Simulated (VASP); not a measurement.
# SnO in VASP: single point with PBE+D3(BJ)

Aim: the single point of SnO with PBE+D3(BJ).

Program: VASP 6.6.1. These are calculated values, not measurements. Logs are shortened: lines on timing, memory, paths and dates and some standing lists are left out, and cuts for length are marked.

## Step 1: The cell of the first run

The cell holds a slab with vacuum, 8 atoms: a = 3.936 Å, b = 3.377 Å, c = 22.828 Å, α = 90.00°, β = 90.00°, γ = 90.00°.

## Step 2: Single point, PBE+D3(BJ) (layers slid over each other)

INCAR reads:

```
SYSTEM = SnO
ALGO     = Normal         ! electronic algorithm
DIPOL    = 0.5 0.5 0.404
EDIFF    = 1E-6           ! SCF threshold, eV
ENCUT    = 520            ! plane-wave cutoff, eV
GGA      = PE             ! functional
GGA_COMPAT= .False.      
IDIPOL   = 3            
ISIF     = 2              ! what is computed and relaxed
ISMEAR   = 0              ! smearing method
IVDW     = 12             ! dispersion correction
LASPH    = .True.         ! aspherical terms in the spheres
LCHARG   = .False.        ! write CHGCAR
LDIPOL   = .True.       
LREAL    = .False.        ! projectors in reciprocal space
LWAVE    = .False.        ! write WAVECAR
NBANDS   = 50             ! bands
NELM     = 120            ! most SCF steps
NELMDL   = -8           
PREC     = Accurate       ! precision mode
SIGMA    = 0.05           ! smearing width, eV
```

KPOINTS reads:

```
k-points
0
Gamma
  7 8 1
  0 0 0
```

POSCAR reads:

```
SnO
1.0
    3.9358612983      0.0000000000      0.0000000000
    0.0000000000      3.3769312953      0.0000000000
    0.0000000000      0.0000000000     22.8281655400
Sn O
4 4
Direct
    0.1287870307      0.2500000000      0.3138264771
    0.6287870307      0.7500000000      0.1971249066
   -0.3712129693     -0.0833333333      0.6101307403
    0.1287870307      0.4166666667      0.4934291698
    0.4312129693      0.7500000000      0.2846494643
   -0.0687870307      0.2500000000      0.2263019194
   -0.0687870307      0.4166666667      0.5809537275
   -0.5687870307     -0.0833333333      0.5226061826
```

Potentials or basis: VASP PAW PBE potentials, release 64 (Sn_d, O).

The run is started by

```bash
cat potpaw_PBE.64/Sn_d/POTCAR potpaw_PBE.64/O/POTCAR > POTCAR
mpirun -np 1 vasp_std > vasp.out
```

OUTCAR:

```text
SYSTEM = SnO
   EDIFF = 1E-6
   ENCUT = 520
   GGA = PE
   ISIF = 2
   ISMEAR = 0
   IVDW = 12
   LASPH = .True.
   LREAL = .False.
   NELM = 120
   NELMDL = -8
   PREC = Accurate
 IVDW          = 12

 ion  position               nearest neighbor table
   1  0.129  0.250  0.314-   6 2.14   5 2.17   5 2.17   2 3.72   2 3.72   2 3.72   2 3.72
   2  0.629  0.750  0.197-   5 2.14   6 2.17   6 2.17   1 3.72   1 3.72   1 3.72   1 3.72
   3  0.629  0.917  0.610-   8 2.14   7 2.17   7 2.17   4 3.72   4 3.72   4 3.72   4 3.72
   4  0.129  0.417  0.493-   7 2.14   8 2.17   8 2.17   3 3.72   3 3.72   3 3.72   3 3.72
   5  0.431  0.750  0.285-   2 2.14   1 2.17   1 2.17
   6  0.931  0.250  0.226-   1 2.14   2 2.17   2 2.17
   7  0.931  0.417  0.581-   4 2.14   3 2.17   3 2.17
   8  0.431  0.917  0.523-   3 2.14   4 2.17   4 2.17

  LATTYP: Found a simple orthorhombic cell.
 ALAT       =     3.3769312953
 B/A-ratio  =     1.1655141767
 C/A-ratio  =     6.7600325691

  Lattice vectors:

 A1 = (   0.0000000000,  -3.3769312953,   0.0000000000)
 A2 = (   3.9358612983,   0.0000000000,   0.0000000000)
 A3 = (   0.0000000000,   0.0000000000,  22.8281655400)

Analysis of symmetry for initial positions (statically):
=====================================================================
 Subroutine PRICEL returns:
 Original cell was already a primitive cell.

 Routine SETGRP: Setting up the symmetry group for a
 simple orthorhombic supercell.

 Subroutine GETGRP returns: Found  2 space group operations
 (whereof  1 operations were pure point group operations)
 out of a pool of  8 trial point group operations.

The static configuration has the point symmetry C_1 .
 The point group associated with its full space group is C_2 .

Analysis of symmetry for dynamics (positions and initial velocities):
=====================================================================
 Subroutine PRICEL returns:
 Original cell was already a primitive cell.

 Routine SETGRP: Setting up the symmetry group for a
 simple orthorhombic supercell.

 Subroutine GETGRP returns: Found  2 space group operations
 (whereof  1 operations were pure point group operations)
 out of a pool of  8 trial point group operations.

The dynamic configuration has the point symmetry C_1 .
 The point group associated with its full space group is C_2 .

 Subroutine INISYM returns: Found  2 space group operations
 (whereof  1 operations are pure point group operations),
 and found     1 'primitive' translations

[... 117 lines left out ...]
   EFERMI_NEDOS =   21; number of points for ismear=-14 and -15
   IALGO  =     38    algorithm
   IMIX   =      4    mixing-type and parameters
     AMIX     =   0.40;   BMIX     =  1.00
     AMIX_MAG =   1.60;   BMIX_MAG =  1.00
  volume/ion in A,a.u.               =      37.93       255.94
  Fermi-wavevector in a.u.,A,eV,Ry     =   1.049769  1.983776 14.993829  1.102015
  Thomas-Fermi vector in A             =   2.184745
   LORBIT       =      0    0 simple, 1 ext, 2 COOP (PROOUT), +10 PAW based schemes
   GGA     = PE    functional components
   LHFCALC =     F    Hartree Fock is set to
   AEXX    =    0.0000 exact exchange contribution
   IVDW    =    12    specifies the selected vdW correction
   LEPSILON=     F    determine dielectric tensor
   LRPA    =     F    only Hartree local field effects (RPA)
 non-spin polarized calculation
 Gauss-broadening in eV      SIGMA  =   0.05
  energy-cutoff  :      520.00
  volume of cell :      303.41
 maximum number of plane-waves:      8223
 NGX is ok and might be reduce to    30
   NGX = 15   NGY = 13   NGZ = 85

 dipolmoment           0.000000      0.000000      0.000077 electrons x Angstroem

 number of electron      80.0000006 magnetization

 dipolmoment           0.000000      0.000000     -0.000007 electrons x Angstroem

 Free energy of the ion-electron system (eV)
  ---------------------------------------------------
  ext. energy  EPLUGINS =         0.00000000
  ---------------------------------------------------
  free energy    TOTEN  =       -44.74287563 eV

  energy without entropy =      -44.74287563  energy(sigma->0) =      -44.74287563

 E-fermi :   0.1450     XC(G=0):  -5.5798

 val. band max:       -0.0725934364   @ k =   0.2857   0.3750   0.0000
 cond. band min:       2.0047897992   @ k =   0.4286   0.0000   0.0000
 fundamental gap:      2.0773832356
 Fermi energy:         0.1449918401

 k-point     1 :       0.0000    0.0000    0.0000
  band No.  band energies     occupation
      1     -20.8180      2.00000
      2     -20.8167      2.00000
      3     -20.5090      2.00000
      4     -20.5088      2.00000
      5     -20.4455      2.00000
      6     -20.4446      2.00000
[... 1049 lines left out ...]
     49       6.4793      0.00000
     50       6.8477      0.00000

------------------------ aborting loop because EDIFF is reached ----------------------------------------

 vacuum level on the upper side and lower side of the slab       (xc-potential included)        -0.182        -0.183

 Edisp (eV)   -1.32497

 E8    (eV) :    -0.5880

  FORCE on cell =-STRESS in cart. coord.  units (eV):
  Direction    XX          YY          ZZ          XY          YZ          ZX
  --------------------------------------------------------------------------------------
  -------------------------------------------------------------------------------------
  Total       0.09909     0.13082     0.34854     0.00000     0.14578     0.00000
  in kB       0.52326     0.69082     1.84046     0.00000     0.76981     0.00000
  external pressure =        1.02 kB  Pullay stress =        0.00 kB

 VOLUME and BASIS-vectors are now :
 -----------------------------------------------------------------------------
  energy-cutoff  :      520.00
  volume of cell :      303.41
      direct lattice vectors                 reciprocal lattice vectors
     3.935861298  0.000000000  0.000000000     0.254073994  0.000000000  0.000000000
     0.000000000  3.376931295  0.000000000     0.000000000  0.296126842  0.000000000
     0.000000000  0.000000000 22.828165540     0.000000000  0.000000000  0.043805535

 POSITION                                       TOTAL-FORCE (eV/Angst)
 -----------------------------------------------------------------------------------
      0.50689      0.84423      7.16408        -0.039580     -0.019234      0.064777
      2.47482      2.53270      4.50000        -0.023675     -0.002097     -0.075973
      2.47482      3.09552     13.92817        -0.023675      0.002097      0.075973
      0.50689      1.40705     11.26408        -0.039580      0.019234     -0.064777
      1.69719      2.53270      6.49803         0.045222     -0.014014      0.035292
      3.66513      0.84423      5.16606         0.018033      0.003685     -0.030402
      3.66513      1.40705     13.26211         0.018033     -0.003685      0.030402
      1.69719      3.09552     11.93014         0.045222      0.014014     -0.035292
 -----------------------------------------------------------------------------------
    total drift:                               -0.001479      0.000117     -0.000601

  FREE ENERGIE OF THE ION-ELECTRON SYSTEM (eV)
  ---------------------------------------------------
  free  energy   TOTEN  =       -46.0678418089 eV

  energy  without entropy=      -46.0678418089  energy(sigma->0) =      -46.06784181

 vacuum level on the upper side and lower side of the slab         4.998         4.998
```

OSZICAR:

```text
N       E                     dE             d eps       ncg     rms          rms(c)
DAV:   1     0.965936304216E+03    0.96594E+03   -0.38120E+04  2148   0.185E+03
DAV:   2     0.143022977934E+03   -0.82291E+03   -0.79379E+03  2200   0.525E+02
DAV:   3    -0.382070146382E+02   -0.18123E+03   -0.17569E+03  2484   0.224E+02
[... 18 lines left out ...]
DAV:  22    -0.447428335025E+02   -0.64468E-04   -0.38723E-06  1974   0.107E-02    0.293E-03
DAV:  23    -0.447428566865E+02   -0.23184E-04   -0.12718E-06  1540   0.114E-02    0.320E-03
DAV:  24    -0.447428717224E+02   -0.15036E-04   -0.70136E-07  1512   0.592E-03    0.143E-03
DAV:  25    -0.447428747574E+02   -0.30350E-05   -0.20097E-07  1436   0.299E-03    0.970E-04
DAV:  26    -0.447428756333E+02   -0.87598E-06   -0.13203E-07  1408   0.239E-03
   1 F= -.46067842E+02 E0= -.46067842E+02  d E =-.120195E-10
```

stdout:

```text
POSCAR found type information on POSCAR SnO
 POSCAR found :  2 types and       8 ions
 scaLAPACK will be used
 LDA part: xc-table for (Slater+PW92), standard interpolation
 POSCAR, INCAR and KPOINTS ok, starting setup
 FFT: planning ... GRIDC
 FFT: planning ... GRID_SOFT
 FFT: planning ... GRID
 WAVECAR not read
 entering main loop
```

It took 15 min on 1 thread of Oxide Virtual Turin-like, shared host; peak memory 0.5 GiB.

What came out:

* Free energy: -46.0678 eV
* Largest force: 0.080 eV/Å
* Band gap on the k mesh: 2.08 eV (least direct gap 2.22 eV)
* Dispersion energy per atom: -0.166 eV

Forces on the atoms (eV/Å):
```
Sn  -0.040 -0.019  0.065
Sn  -0.024 -0.002 -0.076
Sn  -0.024  0.002  0.076
Sn  -0.040  0.019 -0.065
O    0.045 -0.014  0.035
O    0.018  0.004 -0.030
O    0.018 -0.004  0.030
O    0.045  0.014 -0.035
```

Levels at points of the mesh, in eV from the valence-band top:
```csv
k point,band 38,band 39,band 40,band 41,band 42,band 43
"(0.00, 0.00, 0.00)",-1.52,-0.68,-0.17,3.16,3.42,3.49
"(0.00, 0.50, 0.00)",-0.48,-0.48,-0.11,2.12,2.43,2.47
```

Caveat: the cell differs from its parent crystal (layers slid over each other); spin-orbit coupling is left out, which moves the levels of the heavy elements.
